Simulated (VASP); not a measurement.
# WSeS (v_ha.b): single point with PBEsol+D3(BJ)

WSeS (v_ha.b), a slab with vacuum:

```
CELL_PARAMETERS angstrom
3.17561 0.00000 0.00000
-1.58781 2.75016 0.00000
0.00000 0.00000 24.60000
ATOMIC_POSITIONS crystal
S 0.00000 0.00000 0.55784
W 0.33333 0.66667 0.62033
Se 0.00000 0.00000 0.69005
```

```
Program                : VASP 6.6.1
Task                   : single point
Functional             : PBEsol
Dispersion             : D3(BJ)
Potentials or basis    : VASP PAW PBE potentials, release 64 (S, W_sv, Se)
Cutoff                 : 400 eV
k mesh                 : 12 × 12 × 1
Occupations            : gaussian, width 0.04 eV
Spin                   : no spin polarisation
Dipole correction      : yes
Further INCAR settings : ALGO = Normal; EDIFF = 1e-06; NBANDS = 20; NELMDL = -8
```

```json
{
 "Largest force": "0.118 eV/Å",
 "Band gap on the k mesh": "1.79 eV, indirect (least direct gap 1.96 eV)",
 "Dispersion energy per atom": "-0.274 eV"
}
```

Forces in eV/Å, atoms in the order of the input:
```
S    0.000  0.000 -0.118
W    0.000  0.000  0.045
Se   0.000  0.000  0.073
```

Levels at points of the mesh, in eV from the valence-band top:
```csv
k point,band 11,band 12,band 13,band 14,band 15,band 16
"(0.00, 0.00, 0.00)",-1.15,-1.15,-0.24,3.13,3.13,3.41
"(0.50, 0.00, 0.00)",-2.25,-0.97,-0.85,2.94,3.13,3.98
```

It took 52 s on 1 thread of Intel(R) Xeon(R) 6975P-C (Granite Rapids) (shared host), peak memory 0.32 GiB.

Caveat: the PAW data sets were made with another functional, which shifts forces and pressure a little; spin-orbit coupling is left out, which moves the levels of the heavy elements.
